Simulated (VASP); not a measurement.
## CdSe: single point with PBE

CdSe:

```
Cd Se
1.0
     4.38182    0.00000    0.00000
     0.00000    6.19683    0.00000
     0.00000    0.00000    4.38182
Cd Se
2 2
Direct
  0.00000 0.00000 0.00000
  0.50000 0.50000 0.50000
  0.00000 0.25000 0.50000
  0.50000 0.75000 0.00000
```

```json
{"Program": "VASP 6.6.1", "Task": "single point", "Functional": "PBE", "Potentials or basis": "VASP PAW PBE potentials, release 64 (Cd, Se)", "Cutoff": "500 eV", "k mesh": "8 × 6 × 8", "Occupations": "gaussian, width 0.02 eV", "Spin": "no spin polarisation"}
```

The pressure is 0.2 GPa and the band gap on the k mesh is 0.49 eV.

Levels at points of the mesh, in eV from the valence-band top:
| k point | band 14 | band 15 | band 16 | band 17 | band 18 | band 19 | band 20 | band 21 | band 22 | band 23 |
| --- | --- | --- | --- | --- | --- | --- | --- | --- | --- | --- |
| (0.00, 0.00, 0.00) | -1.67 | -1.67 | 0.00 | 0.00 | 0.00 | 0.49 | 3.24 | 3.69 | 5.93 | 5.93 |
| (0.50, 0.00, 0.00) | -3.40 | -1.87 | -1.87 | -0.69 | -0.69 | 3.60 | 3.60 | 5.87 | 5.87 | 6.23 |
| (0.00, 0.50, 0.00) | -2.46 | -0.93 | -0.93 | -0.93 | -0.93 | 3.16 | 3.16 | 4.25 | 4.25 | 7.52 |
| (0.50, 0.50, 0.00) | -4.07 | -0.67 | -0.67 | -0.67 | -0.67 | 2.32 | 2.32 | 6.42 | 6.42 | 6.42 |
| (0.50, 0.00, 0.50) | -3.83 | -1.67 | -1.67 | -1.67 | -1.67 | 3.24 | 3.24 | 3.69 | 3.69 | 8.86 |
| (0.50, 0.50, 0.50) | -3.73 | -2.03 | -2.03 | -1.98 | -1.98 | 4.79 | 4.79 | 5.22 | 5.22 | 6.37 |

It took 71 s on 1 thread of Intel(R) Xeon(R) Processor (Emerald Rapids) (shared host), peak memory 0.3 GiB.

Caveat: semilocal functionals underestimate gaps, and a narrow one can read as zero.
